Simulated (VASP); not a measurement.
# Al2Cu (C2/c) in VASP: single point with PBEsol

Aim: the single point of Al2Cu with PBEsol.

Everything below comes from runs of VASP 6.6.1. Logs are shortened: lines on timing, memory, paths and dates and some standing lists are left out, and cuts for length are marked.

### 1 The cell of the first run

The structure is monoclinic, space group C2/c (No. 15). Conventional cell: a = 7.621 Å, b = 5.992 Å, c = 4.830 Å, α = 90.00°, β = 128.17°, γ = 90.00°. Al (site symmetry 1) has 4 Cu at 2.54 to 2.57 Å and 11 Al at 2.69 to 3.19 Å within 3.4 Å. Cu (site symmetry 2) has 2 Cu at 2.41 Å and 8 Al at 2.54 to 2.57 Å within 3.2 Å.

### 2 Single point, PBEsol (shear of c along a, cell held: +2.0 %, then relaxed in part)

Input file INCAR:

```
SYSTEM = Al2Cu
  PREC = Accurate
  ENCUT = 520
  EDIFF = 1E-7
  ISMEAR = 0
  SIGMA = 0.1
  LREAL = .FALSE.
  LASPH = .TRUE.
  NELM = 80
  ALGO = Fast
  ISIF = 2
  LWAVE = .FALSE.
  LCHARG = .FALSE.
  GGA = PS
  NBANDS = 46
```

Input file KPOINTS:

```
Automatic mesh
0
G
  6 6 8
  0 0 0
```

Input file POSCAR:

```
Al2Cu
1.0
    5.9923500396      0.0000000000      0.0000000000
    0.0000000000      5.9923500396      0.0000000000
    0.0965740313      0.0000000000      4.8287015634
Al Cu
8 4
Direct
    0.1589561646      0.3410112624      0.0017489292
    0.1589561646      0.6589887376      0.5017489292
    0.8410438354      0.3410112624      0.4982510708
    0.8410438354      0.6589887376     -0.0017489292
    0.6589561646      0.8410112624      0.5017489292
    0.6589561646      0.1589887376      0.0017489292
    0.3410438354      0.8410112624     -0.0017489292
    0.3410438354      0.1589887376      0.4982510708
    0.0000000000      0.0007314808      0.7500000000
    0.0000000000     -0.0007314808      0.2500000000
    0.5000000000      0.5007314808      0.2500000000
    0.5000000000      0.4992685192      0.7500000000
```

Potentials or basis: VASP PAW PBE potentials, release 64 (Al, Cu).

Started as:

```sh
cat potpaw_PBE.64/Al/POTCAR potpaw_PBE.64/Cu/POTCAR > POTCAR
mpirun -np 1 vasp_std > vasp.out
```

OUTCAR:

```text
SYSTEM = Al2Cu
   PREC = Accurate
   ENCUT = 520
   EDIFF = 1E-7
   ISMEAR = 0
   LREAL = .FALSE.
   LASPH = .TRUE.
   NELM = 80
   ISIF = 2
   GGA = PS

 ion  position               nearest neighbor table
   1  0.159  0.341  0.002-  12 2.54  10 2.55   9 2.57  11 2.57   4 2.69   8 2.86   8 2.87   3 3.03
                             2 3.08   2 3.08   3 3.12   6 3.19   6 3.19   7 3.19   7 3.19
   2  0.159  0.659  0.502-  11 2.54   9 2.55  10 2.57  12 2.57   3 2.69   7 2.86   7 2.87   4 3.03
                             1 3.08   1 3.08   4 3.12   5 3.19   5 3.19   8 3.19   8 3.19
   3  0.841  0.341  0.498-  12 2.54  10 2.55   9 2.57  11 2.57   2 2.69   6 2.86   6 2.87   1 3.03
                             4 3.08   4 3.08   1 3.12   8 3.19   8 3.19   5 3.19   5 3.19
   4  0.841  0.659  0.998-  11 2.54   9 2.55  10 2.57  12 2.57   1 2.69   5 2.86   5 2.87   2 3.03
                             3 3.08   3 3.08   2 3.12   7 3.19   7 3.19   6 3.19   6 3.19
   5  0.659  0.841  0.502-  10 2.54  12 2.55  11 2.57   9 2.57   8 2.69   4 2.86   4 2.87   7 3.03
                             6 3.08   6 3.08   7 3.12   2 3.19   2 3.19   3 3.19   3 3.19
   6  0.659  0.159  0.002-   9 2.54  11 2.55  12 2.57  10 2.57   7 2.69   3 2.86   3 2.87   8 3.03
                             5 3.08   5 3.08   8 3.12   1 3.19   1 3.19   4 3.19   4 3.19
   7  0.341  0.841  0.998-  10 2.54  12 2.55  11 2.57   9 2.57   6 2.69   2 2.86   2 2.87   5 3.03
                             8 3.08   8 3.08   5 3.12   4 3.19   4 3.19   1 3.19   1 3.19
   8  0.341  0.159  0.498-   9 2.54  11 2.55  12 2.57  10 2.57   5 2.69   1 2.86   1 2.87   6 3.03
                             7 3.08   7 3.08   6 3.12   3 3.19   3 3.19   2 3.19   2 3.19
   9  0.000  0.001  0.750-  10 2.41  10 2.41   6 2.54   8 2.54   2 2.55   4 2.55   3 2.57   1 2.57
                             7 2.57   5 2.57
  10  0.000  0.999  0.250-   9 2.41   9 2.41   5 2.54   7 2.54   1 2.55   3 2.55   2 2.57   4 2.57
                             6 2.57   8 2.57
  11  0.500  0.501  0.250-  12 2.41  12 2.41   2 2.54   4 2.54   6 2.55   8 2.55   7 2.57   5 2.57
                             3 2.57   1 2.57
  12  0.500  0.499  0.750-  11 2.41  11 2.41   1 2.54   3 2.54   5 2.55   7 2.55   6 2.57   8 2.57
                             2 2.57   4 2.57

  LATTYP: Found a simple monoclinic cell.
 ALAT       =     4.8296672072
 B/A-ratio  =     1.2407376704
 C/A-ratio  =     1.2407376704
 COS(beta)  =    -0.0199960012

  Lattice vectors:

 A1 = (   0.0965740313,   0.0000000000,   4.8287015634)
 A2 = (   0.0000000000,   5.9923500396,   0.0000000000)
 A3 = (  -5.9923500396,   0.0000000000,   0.0000000000)

Analysis of symmetry for initial positions (statically):
=====================================================================
 Subroutine PRICEL returns following result:

  LATTYP: Found a base centered monoclinic cell.
 ALAT       =     7.6207961217
 B/A-ratio  =     0.7863154904
 C/A-ratio  =     0.6337483814
 COS(beta)  =    -0.6180252159

  Lattice vectors:

 A1 = (   2.9478880042,  -2.9961750198,  -2.4143507817)
 A2 = (   2.9478880042,   2.9961750198,  -2.4143507817)
 A3 = (   0.0965740313,   0.0000000000,   4.8287015634)

   2 primitive cells build up your supercell.

 Routine SETGRP: Setting up the symmetry group for a
 simple monoclinic supercell.

 Subroutine GETGRP returns: Found  4 space group operations
 (whereof  2 operations were pure point group operations)
 out of a pool of  4 trial point group operations.

The static configuration has the point symmetry S_2 .
 The point group associated with its full space group is C_2h.

Analysis of symmetry for dynamics (positions and initial velocities):
=====================================================================
 Subroutine PRICEL returns following result:

  LATTYP: Found a base centered monoclinic cell.
 ALAT       =     7.6207961217
 B/A-ratio  =     0.7863154904
 C/A-ratio  =     0.6337483814
 COS(beta)  =    -0.6180252159

  Lattice vectors:

 A1 = (   2.9478880042,  -2.9961750198,  -2.4143507817)
 A2 = (   2.9478880042,   2.9961750198,  -2.4143507817)
 A3 = (   0.0965740313,   0.0000000000,   4.8287015634)

   2 primitive cells build up your supercell.

 Routine SETGRP: Setting up the symmetry group for a
 simple monoclinic supercell.

 Subroutine GETGRP returns: Found  4 space group operations
 (whereof  2 operations were pure point group operations)
 out of a pool of  4 trial point group operations.

[... 41 lines left out ...]

Automatic generation of k-mesh.
 Grid dimensions read from file:
 generate k-points for:    6    6    8

 Generating k-lattice:

  Cartesian coordinates                     Fractional coordinates (reciprocal lattice)
     0.027813239  0.000000000 -0.000556265     0.166666667  0.000000000  0.000000000
     0.000000000  0.027813239  0.000000000     0.000000000  0.166666667  0.000000000
     0.000000000  0.000000000  0.025886876     0.000000000  0.000000000  0.125000000

  Length of vectors
     0.027818802  0.027813239  0.025886876

  Shift w.r.t. Gamma in fractional coordinates (k-lattice)
     0.000000000  0.000000000  0.000000000

 Subroutine IBZKPT returns following result:
 ===========================================

 Found    104 irreducible k-points:

 Following reciprocal coordinates:
            Coordinates               Weight
  0.000000  0.000000  0.000000      1.000000
  0.166667  0.000000  0.000000      2.000000
  0.333333  0.000000  0.000000      2.000000
  0.500000  0.000000  0.000000      1.000000
  0.000000  0.166667  0.000000      2.000000
  0.166667  0.166667  0.000000      4.000000
[... 16 lines left out ...]
  0.000000  0.166667  0.125000      4.000000
  0.166667  0.166667  0.125000      4.000000
 [... further k-points ...]
   k-points           NKPTS =    104   k-points in BZ     NKDIM =    104   number of bands    NBANDS=     46
   number of dos      NEDOS =    301   number of ions     NIONS =     12
   total plane-waves  NPLWV =  82944
   dimension x,y,z NGX =    48 NGY =   48 NGZ =   36
   dimension x,y,z NGXF=    96 NGYF=   96 NGZF=   72
   ions per type =               8   4
   NGX,Y,Z   is equivalent  to a cutoff of  13.32, 13.32, 12.39 a.u.
   NGXF,Y,Z  is equivalent  to a cutoff of  26.63, 26.63, 24.78 a.u.
 SYSTEM =  Al2Cu
   PREC   = accura    normal or accurate (medium, high low for compatibility)
   ISTART =      0    job   : 0-new  1-cont  2-samecut
   ICHARG =      2    charge: 1-file 2-atom 10-const
   ISPIN  =      1    spin polarized calculation?
   LNONCOLLINEAR =      F non collinear calculations
   LSORBIT =      F    spin-orbit coupling
   LASPH  =      T    aspherical Exc in radial PAW
   ENCUT  =  520.0 eV  38.22 Ry    6.18 a.u.  11.14 11.14  8.98*2*pi/ulx,y,z
   NELM   =     80;   NELMIN=  2; NELMDL= -5     # of ELM steps
   EDIFF  = 0.1E-06   stopping-criterion for ELM
   LREAL  =      F    real-space projection
   EDIFFG = 0.1E-05   stopping-criterion for IOM
   NSW    =      0    number of steps for IOM
   IBRION =     -1    ionic relax: 0-MD 1-quasi-New 2-CG
   NFREE  =      0    steps in history (QN), initial steepest desc. (CG)
   ISIF   =      2    stress and relaxation
   ISYM   =      2    0-nonsym 1-usesym 2-fastsym
   POTIM  = 0.5000    time-step for ionic-motion
   TEBEG  =    0.0;   TEEND  =   0.0 temperature during run
   PSTRESS=    0.0 pullay stress
   NELECT =      68.0000    total number of electrons
   NUPDOWN=      -1.0000    fix difference up-down
   EMIN   =  10.00;   EMAX   =-10.00  energy-range for DOS
   EFERMI =   0.00;   METHOD = LEGACY
   ISMEAR =     0;   SIGMA  =   0.10  broadening in eV -4-tet -1-fermi 0-gaus
   EFERMI_NEDOS =   21; number of points for ismear=-14 and -15
   IALGO  =     68    algorithm
   IMIX   =      4    mixing-type and parameters
     AMIX     =   0.40;   BMIX     =  1.00
     AMIX_MAG =   1.60;   BMIX_MAG =  1.00
  volume/ion in A,a.u.               =      14.45        97.51
  Fermi-wavevector in a.u.,A,eV,Ry     =   1.198311  2.264480 19.537277  1.435949
  Thomas-Fermi vector in A             =   2.334203
   LORBIT       =      0    0 simple, 1 ext, 2 COOP (PROOUT), +10 PAW based schemes
   GGA     = PS    functional components
   LHFCALC =     F    Hartree Fock is set to
   AEXX    =    0.0000 exact exchange contribution
   IVDW    =     0    specifies the selected vdW correction
   LEPSILON=     F    determine dielectric tensor
   LRPA    =     F    only Hartree local field effects (RPA)
 non-spin polarized calculation
 RMM-DIIS sequential band-by-band and
 Gauss-broadening in eV      SIGMA  =   0.10
  energy-cutoff  :      520.00
  volume of cell :      173.39
 maximum number of plane-waves:      4714
 NGX is ok and might be reduce to    48

 number of electron      68.0000045 magnetization

 Free energy of the ion-electron system (eV)
  ---------------------------------------------------
  ext. energy  EPLUGINS =         0.00000000
  ---------------------------------------------------
  free energy    TOTEN  =       -52.01989357 eV

  energy without entropy =      -52.00218497  energy(sigma->0) =      -52.01103927

 E-fermi :   8.2629     XC(G=0): -11.0789

 val. band max:        8.2582692132   @ k =   0.3333   0.3333   0.5000
 cond. band min:       8.2721880987   @ k =  -0.1667   0.0000   0.1250
 fundamental gap:      0.0139188855
 Fermi energy:         8.2629306382

 k-point     1 :       0.0000    0.0000    0.0000
  band No.  band energies     occupation
      1      -2.7403      2.00000
      2       1.1072      2.00000
      3       1.1526      2.00000
      4       1.3153      2.00000
      5       1.3188      2.00000
      6       2.7624      2.00000
[... 1165 lines left out ...]
     45      12.1628      0.00000
     46      13.2609      0.00000

 [... further k-points ...]
[... 5 lines left out ...]
  --------------------------------------------------------------------------------------
  -------------------------------------------------------------------------------------
  Total        0.5914360      0.5344314     -0.2515516      0.0000000      0.0000000     -1.2687576
  in kB        5.4650439      4.9383039     -2.3244115      0.0000000      0.0000000    -11.7236952
  external PRESSURE =       2.6929787 kB  Pullay stress =       0.0000000 kB

 VOLUME and BASIS-vectors are now :
 -----------------------------------------------------------------------------
  energy-cutoff  :      520.00
  volume of cell :      173.39
      direct lattice vectors                 reciprocal lattice vectors
     5.992350040  0.000000000  0.000000000     0.166879437  0.000000000 -0.003337589
     0.000000000  5.992350040  0.000000000     0.000000000  0.166879437  0.000000000
     0.096574031  0.000000000  4.828701563     0.000000000  0.000000000  0.207095010

 POSITION                                       TOTAL-FORCE (eV/Angst)
 -----------------------------------------------------------------------------------
      0.95269      2.04346      0.00845        -0.001885      0.002306      0.006582
      1.00098      3.94889      2.42280        -0.001885     -0.002306      0.006582
      5.08795      2.04346      2.40591         0.001885      0.002306     -0.006582
      5.13623      3.94889      4.82026         0.001885     -0.002306     -0.006582
      3.99715      5.03963      2.42280        -0.001885      0.002306      0.006582
      3.94886      0.95272      0.00845        -0.001885     -0.002306      0.006582
      2.14006      5.03963      4.82026         0.001885      0.002306     -0.006582
      2.09177      0.95272      2.40591         0.001885     -0.002306     -0.006582
      0.07243      0.00438      3.62153        -0.000000      0.005191      0.000000
      0.02414      5.98797      1.20718        -0.000000     -0.005191      0.000000
      3.02032      3.00056      1.20718        -0.000000      0.005191      0.000000
      3.06861      2.99179      3.62153        -0.000000     -0.005191      0.000000
 -----------------------------------------------------------------------------------
    total drift:                                0.000000      0.000000      0.000000

  FREE ENERGIE OF THE ION-ELECTRON SYSTEM (eV)
  ---------------------------------------------------
  free  energy   TOTEN  =       -52.0198935721 eV

  energy  without entropy=      -52.0021849695  energy(sigma->0) =      -52.01103927
```

Run time: 53 min. Hardware: 1 thread of Intel Xeon 8259CL, shared host; peak memory 0.66 GiB.

Results:

| Property | Result |
| --- | --- |
| Free energy | -52.0199 eV |
| Pressure | 0.3 GPa |
| Largest force | 0.007 eV/Å |
| Band gap on the k mesh | zero (bands 34 and 35 overlap by 1.83 eV) |

Forces on the atoms (eV/Å):
```
Al  -0.002  0.002  0.007
Al  -0.002 -0.002  0.007
Al   0.002  0.002 -0.007
Al   0.002 -0.002 -0.007
Al  -0.002  0.002  0.007
Al  -0.002 -0.002  0.007
Al   0.002  0.002 -0.007
Al   0.002 -0.002 -0.007
Cu   0.000  0.005  0.000
Cu   0.000 -0.005  0.000
Cu   0.000  0.005  0.000
Cu   0.000 -0.005  0.000
```

Levels at points of the mesh, in eV from the Fermi level:
```tsv
k point	band 32	band 33	band 34	band 35	band 36	band 37
(0.00, 0.00, 0.00)	-1.29	-1.26	-0.87	-0.25	0.01	1.40
(0.50, 0.00, 0.00)	-1.43	-0.05	-0.05	0.36	0.36	1.48
(0.00, 0.50, 0.00)	-1.43	-0.11	-0.11	0.44	0.44	1.43
(0.50, 0.50, 0.00)	-1.35	-0.96	-0.96	-0.71	-0.71	0.79
(0.00, 0.00, 0.50)	-0.90	-0.82	-0.82	-0.73	-0.73	0.21
(0.50, 0.00, 0.50)	-2.66	0.08	0.08	0.32	0.32	3.94
(0.00, 0.50, 0.50)	-2.67	0.18	0.18	0.21	0.21	4.03
(0.50, 0.50, 0.50)	0.39	0.70	0.70	0.70	0.70	1.84
```

Caveat: the cell differs from its parent crystal (shear of c along a, cell held: +2.0 %, then relaxed in part); the PAW data sets were made with another functional, which shifts forces and pressure a little.
